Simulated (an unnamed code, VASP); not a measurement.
One calculation of ScGa3, two programs

```xyz
4
Lattice="3.9983 0.0000 0.0000 0.0000 3.9983 0.0000 0.0000 0.0000 3.9983" Properties=species:S:1:pos:R:3 pbc="T T T"
Sc    0.0000    0.0000    0.0000
Ga    0.0000    1.9992    1.9992
Ga    1.9992    0.0000    1.9992
Ga    1.9992    1.9992    0.0000
```

Alike in both runs: functional LDA; k mesh 10 × 10 × 10; occupations gaussian, width 0.1 eV; no spin polarisation.

The unnamed code relaxed the structure, and its values are those at the end. VASP's run is a single point on that final structure, the one shown.

|  | VASP | unnamed code |
| --- | --- | --- |
| version | VASP 6.6.1 | unnamed code |
| potentials or method | VASP PAW LDA potentials, release 64 (Sc_sv, Ga_d) | scalar-relativistic, plane waves, PAW |
| plane-wave cutoff (eV) | 520 | 420 |
| valence electrons in the cell | 50 | 50 |

|  | VASP | unnamed code | unnamed code less VASP |
| --- | --- | --- | --- |
| gap on the k mesh at the Fermi level (eV) | none | none | - |
| pressure (GPa) | 0.3 | 0.0 | -0.33 |

LDA's correlation is that of Perdew and Zunger in VASP and of Perdew and Wang (1992) in the unnamed code. A gap of «none» marks a metal or a gap that the smearing closes.

Time and hardware:

- unnamed code: 33 s of wall time on 1 thread of an Arm Neoverse V2, started by `dft run input.yaml --threads 1 --pin off --max-ram 3072MiB --backend cpu --events-out ev --progress --plain --runs-dir out`.

Each time is that of a single run on a shared host, so it is rough. The unnamed code's time covers its whole relaxation, of 5 steps. The unnamed code was a development build. These times show the scale of the cost.
